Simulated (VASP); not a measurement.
A run of VASP 6.6.1 is set up as follows.

Contents of INCAR:

```
SYSTEM = BaH4
  PREC = Accurate
  ENCUT = 500
  EDIFF = 1E-6
  ISMEAR = 0
  SIGMA = 0.1
  LREAL = .False.
  LASPH = .True.
  NELM = 120
  ALGO = Normal
  ISIF = 2
  LWAVE = .False.
  LCHARG = .False.
  GGA = PE
  NBANDS = 15
  GGA_COMPAT = .False.
```

KPOINTS

```
Automatic mesh
0
Gamma
  12 12 10
  0 0 0
```

File POSCAR:

```
BaH4
1.0
    4.5989762144      0.0000000000      0.0000000000
   -2.2994881072      3.9828302331      0.0000000000
    0.0000000000      0.0000000000      3.9743917957
Ba H
1 4
Direct
    0.0000000000      0.0000000000      0.0000000000
    0.3333333333      0.6666666667      0.8930060314
    0.3333333333      0.6666666667      0.1069939686
    0.6666666667      0.3333333333      0.1069939686
    0.6666666667      0.3333333333      0.8930060314
```

Potentials or basis: VASP PAW PBE potentials, release 64 (Ba_sv, H).

The run is started by

```sh
$ cat potpaw_PBE.64/Ba_sv/POTCAR potpaw_PBE.64/H/POTCAR > POTCAR
$ mpirun -np 1 vasp_std > vasp.out
```

Task: What does it give for the pressure?

Result: 0.2 GPa.

Task: Estimate the band gap on the k mesh.

Result: Zero (bands 7 and 8 overlap by 1.76 eV).

Forces in eV/Å, atoms in the order of the input:
```
Ba   0.000  0.000  0.000
H    0.000  0.000  0.013
H    0.000  0.000 -0.013
H    0.000  0.000 -0.013
H    0.000  0.000  0.013
```

Caveat: spin-orbit coupling is left out, which moves the levels of the heavy elements.

Timing: the PBE single point behind this (5 atoms in its input) took 67 s (wall time) on one MPI rank of Intel Xeon 8481C. The host was shared with other jobs, which can slow a run.
